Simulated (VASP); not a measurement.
# TiSe2 (P-3m1) in VASP: notebook, part 2 of 2

VASP 6.6.1. Earlier steps stand in the parts before.

**3. Single point, b88 exchange, pbe correlation**

This run uses another cell than the first one, of 20.37 Å³/atom.

The input, INCAR:

```
SYSTEM = TiSe2
ALGO     = Normal         ! electronic algorithm
EDIFF    = 1E-6           ! SCF threshold, eV
ENCUT    = 500            ! plane-wave cutoff, eV
GGA      = LIBXC          ! functional
GGA_COMPAT= .False.      
ISIF     = 2              ! what is computed and relaxed
ISMEAR   = -1             ! smearing method
LASPH    = .True.         ! aspherical terms in the spheres
LCHARG   = .False.        ! write CHGCAR
LIBXC1   = GGA_X_B88    
LIBXC2   = GGA_C_PBE    
LREAL    = .False.        ! projectors in reciprocal space
LWAVE    = .False.        ! write WAVECAR
NBANDS   = 19             ! bands
NELM     = 120            ! most SCF steps
PREC     = Accurate       ! precision mode
SIGMA    = 0.05           ! smearing width, eV
```

The input, KPOINTS:

```
k-points
0
Gamma
  9 9 5
  0 0 0
```

The input, POSCAR:

```
TiSe2
1.0
    3.4638164804      0.0000000000      0.0000000000
   -1.7319082402      2.9997530661      0.0000000000
    0.0000000000      0.0000000000      5.8814349967
Se Ti
2 1
Direct
    0.6666666667      0.3333333333      0.7448000000
    0.3333333333      0.6666666667      0.2552000000
    0.0000000000      0.0000000000      0.0000000000
```

Potentials or basis: VASP PAW PBE potentials, release 64 (Se, Ti_sv).

Launch:

```bash
> cat potpaw_PBE.64/Se/POTCAR potpaw_PBE.64/Ti_sv/POTCAR > POTCAR
> mpirun -np 1 vasp_std > vasp.out
```

Wall time 40 s (1 thread of AMD EPYC 9R45 (Zen 5), shared host); peak memory 0.18 GiB.

It converged, with:

```yaml
Free_energy: -17.7004 eV
Pressure: 7.4 GPa
Largest_force: 0.745 eV/Å
Band_gap_on_the_k_mesh: zero (bands 12 and 13 overlap by 0.67 eV)
```

Forces on the atoms (eV/Å):
```
Se   0.000  0.000 -0.745
Se   0.000  0.000  0.745
Ti   0.000  0.000  0.000
```

Stress tensor (GPa, compression positive):
```
7.02 0.00 0.00
0.00 7.02 0.00
0.00 0.00 8.25
```

Levels at points of the mesh, in eV from the Fermi level:
```csv
k point,band 8,band 9,band 10,band 11,band 12,band 13,band 14,band 15,band 16,band 17
"(0.00, 0.00, 0.00)",-2.44,-2.44,0.27,0.49,0.49,0.59,0.59,0.68,3.59,3.59
```

Caveat: the cell stands under pressure; the PAW data sets were made with another functional, which shifts forces and pressure a little.

**4. Single point, b88 exchange, pbe correlation**

The input, INCAR:

```
PREC     = Accurate       # precision mode
ENCUT    = 500            # plane-wave cutoff, eV
EDIFF    = 1E-6           # SCF threshold, eV
ISMEAR   = -1             # smearing method
SIGMA    = 0.05           # smearing width, eV
LREAL    = F              # projectors in reciprocal space
LASPH    = T              # aspherical terms in the spheres
NELM     = 120            # most SCF steps
ALGO     = Normal         # electronic algorithm
ISIF     = 2              # what is computed and relaxed
LWAVE    = F              # write WAVECAR
LCHARG   = F              # write CHGCAR
GGA      = LIBXC          # functional
LIBXC1   = GGA_X_B88    
LIBXC2   = GGA_C_PBE    
NBANDS   = 19             # bands
GGA_COMPAT= F
```

The input, KPOINTS:

```
regular mesh
0
Gamma
  9 9 5
```

The input, POSCAR:

```
TiSe2
1.0
    3.4882103579      0.0000000000      0.0000000000
   -1.7441051790      3.0208787837      0.0000000000
    0.0000000000      0.0000000000      5.9228549177
Se Ti
2 1
Direct
    0.6666666667      0.3333333333      0.7448000000
    0.3333333333      0.6666666667      0.2552000000
    0.0000000000      0.0000000000      0.0000000000
```

Launch:

```bash
> cat potpaw_PBE.64/Se/POTCAR potpaw_PBE.64/Ti_sv/POTCAR > POTCAR
> mpirun -np 1 vasp_std > vasp.out
```

Wall time 41 s (1 thread of AMD EPYC 9R45 (Zen 5), shared host); peak memory 0.18 GiB.

Results (log left out):

```yaml
Free_energy: -17.7519 eV
Pressure: 5.2 GPa
Largest_force: 0.504 eV/Å
Band_gap_on_the_k_mesh: zero (bands 12 and 13 overlap by 0.64 eV)
```

Forces on the atoms (eV/Å):
```
Se   0.000  0.000 -0.504
Se   0.000  0.000  0.504
Ti   0.000  0.000  0.000
```

Stress tensor (GPa, compression positive):
```
4.84 0.00 0.00
0.00 4.84 0.00
0.00 0.00 6.01
```

Levels at points of the mesh, in eV from the Fermi level:
| k point | band 8 | band 9 | band 10 | band 11 | band 12 | band 13 | band 14 | band 15 | band 16 | band 17 |
| --- | --- | --- | --- | --- | --- | --- | --- | --- | --- | --- |
| (0.00, 0.00, 0.00) | -2.40 | -2.40 | 0.24 | 0.48 | 0.48 | 0.55 | 0.55 | 0.67 | 3.49 | 3.49 |

Caveat: the cell stands under pressure; the PAW data sets were made with another functional, which shifts forces and pressure a little.

**5. Single point, b88 exchange, pbe correlation**

This run uses another cell than the first one, of 21.24 Å³/atom.

The input, INCAR:

```
PREC = Accurate ; ENCUT = 500
EDIFF = 1E-6 ; ISMEAR = -1
SIGMA = 0.05 ; LREAL = F
LASPH = T ; NELM = 120
ALGO = Normal ; ISIF = 2
LWAVE = F ; LCHARG = F
GGA = LIBXC ; LIBXC1 = GGA_X_B88
LIBXC2 = GGA_C_PBE ; NBANDS = 19
GGA_COMPAT = F
```

The input, KPOINTS:

```
Automatic mesh
0
Gamma
  9 9 5
```

The input, POSCAR:

```
TiSe2
1.0
    3.5122677413      0.0000000000      0.0000000000
   -1.7561338707      3.0417130889      0.0000000000
    0.0000000000      0.0000000000      5.9637034838
Se Ti
2 1
Direct
    0.6666666667      0.3333333333      0.7448000000
    0.3333333333      0.6666666667      0.2552000000
    0.0000000000      0.0000000000      0.0000000000
```

Launch:

```bash
> cat potpaw_PBE.64/Se/POTCAR potpaw_PBE.64/Ti_sv/POTCAR > POTCAR
> mpirun -np 1 vasp_std > vasp.out
```

Run time: 39 s. Hardware: 1 thread of AMD EPYC 9R45 (Zen 5), shared host; peak memory 0.18 GiB.

The run converged. Its results:

```
Free energy            : -17.7864 eV
Pressure               : 3.2 GPa
Largest force          : 0.280 eV/Å
Band gap on the k mesh : zero (bands 12 and 13 overlap by 0.61 eV)
```

Forces in eV/Å, atoms in the order of the input:
```
Se   0.000  0.000 -0.280
Se   0.000  0.000  0.280
Ti   0.000  0.000  0.000
```

Stress tensor (GPa, compression positive):
```
2.86 0.00 0.00
0.00 2.86 0.00
0.00 0.00 3.99
```

Levels at points of the mesh, in eV from the Fermi level:
```
           k point  band 9  band 10  band 11  band 12  band 13  band 14  band 15  band 16
(0.00, 0.00, 0.00)   -2.36     0.20     0.46     0.46     0.50     0.50     0.66     3.39
```

Caveat: the cell stands under pressure; the PAW data sets were made with another functional, which shifts forces and pressure a little.

**6. Single point, b88 exchange, pbe correlation**

This run uses another cell than the first one, of 21.67 Å³/atom.

The input, INCAR:

```
SYSTEM = TiSe2
PREC     = Accurate       ! precision mode
ENCUT    = 500            ! plane-wave cutoff, eV
EDIFF    = 1E-6           ! SCF threshold, eV
ISMEAR   = -1             ! smearing method
SIGMA    = 0.05           ! smearing width, eV
LREAL    = .FALSE.        ! projectors in reciprocal space
LASPH    = .TRUE.         ! aspherical terms in the spheres
NELM     = 120            ! most SCF steps
ALGO     = Normal         ! electronic algorithm
ISIF     = 2              ! what is computed and relaxed
LWAVE    = .FALSE.        ! write WAVECAR
LCHARG   = .TRUE.         ! write CHGCAR
GGA      = LIBXC          ! functional
LIBXC1   = GGA_X_B88    
LIBXC2   = GGA_C_PBE    
LELF     = .TRUE.         ! ELF
LVHAR    = .TRUE.       
NBANDS   = 19             ! bands
GGA_COMPAT= .FALSE.
```

The input, KPOINTS:

```
Automatic mesh
0
G
  9 9 5
  0 0 0
```

The input, POSCAR:

```
TiSe2
1.0
    3.5360000000      0.0000000000      0.0000000000
   -1.7680000000      3.0622658278      0.0000000000
    0.0000000000      0.0000000000      6.0040000000
Se Ti
2 1
Direct
    0.6666666667      0.3333333333      0.7448000000
    0.3333333333      0.6666666667      0.2552000000
    0.0000000000      0.0000000000      0.0000000000
```

Potentials or basis: VASP PAW PBE potentials, release 64 (Se, Ti_sv).

Launch:

```bash
> cat potpaw_PBE.64/Se/POTCAR potpaw_PBE.64/Ti_sv/POTCAR > POTCAR
> mpirun -np 1 vasp_std > vasp.out
```

Wall time 42 s (1 thread of AMD EPYC 9R45 (Zen 5), shared host); peak memory 0.18 GiB.

It converged, with:

| Item | Value |
| --- | --- |
| Free energy | -17.8055 eV |
| Pressure | 1.4 GPa |
| Largest force | 0.071 eV/Å |
| Band gap on the k mesh | zero (bands 12 and 13 overlap by 0.58 eV) |

Forces in eV/Å, atoms in the order of the input:
```
Se   0.000  0.000 -0.071
Se   0.000  0.000  0.071
Ti   0.000  0.000  0.000
```

Stress tensor (GPa, compression positive):
```
1.09 0.00 0.00
0.00 1.09 0.00
0.00 0.00 2.17
```

Levels at points of the mesh, in eV from the Fermi level:
```tsv
k point	band 8	band 9	band 10	band 11	band 12	band 13	band 14	band 15	band 16	band 17
(0.00, 0.00, 0.00)	-2.32	-2.32	0.18	0.45	0.45	0.47	0.47	0.65	3.30	3.30
```

Caveat: the PAW data sets were made with another functional, which shifts forces and pressure a little.

**7. Summary**

```csv
level,U,cell,cutoff (eV),smearing,gap on the mesh (eV),pressure (GPa),largest force (eV/Å)
r2SCAN+D4+U,Ti d U = 3.0 eV,"a = 3.488, b = 3.488, c = 5.923 Å, angles 90.0, 90.0, 120.0°, 3 atoms",550,fermi-dirac 0.01 eV,none,7.1,0.48
"b88 exchange, pbe correlation",-,"a = 3.464, b = 3.464, c = 5.881 Å, angles 90.0, 90.0, 120.0°, 3 atoms",500,fermi-dirac 0.05 eV,none,7.4,0.75
"b88 exchange, pbe correlation",-,"a = 3.488, b = 3.488, c = 5.923 Å, angles 90.0, 90.0, 120.0°, 3 atoms",500,fermi-dirac 0.05 eV,none,5.2,0.50
"b88 exchange, pbe correlation",-,"a = 3.512, b = 3.512, c = 5.964 Å, angles 90.0, 90.0, 120.0°, 3 atoms",500,fermi-dirac 0.05 eV,none,3.2,0.28
"b88 exchange, pbe correlation",-,"a = 3.536, b = 3.536, c = 6.004 Å, angles 90.0, 90.0, 120.0°, 3 atoms",500,fermi-dirac 0.05 eV,none,1.4,0.07
```

Alike in all rows: task single point; potentials or basis VASP PAW PBE potentials, release 64 (Se, Ti_sv); no spin polarisation; k mesh 9 × 9 × 5.

Caveats: the PAW data sets were made with another functional, which shifts forces and pressure a little; the cell stands under pressure (at least some runs); U without spin polarisation on a metal has little footing (at least some runs).

Absolute energies hang on the potentials; compare differences alone.
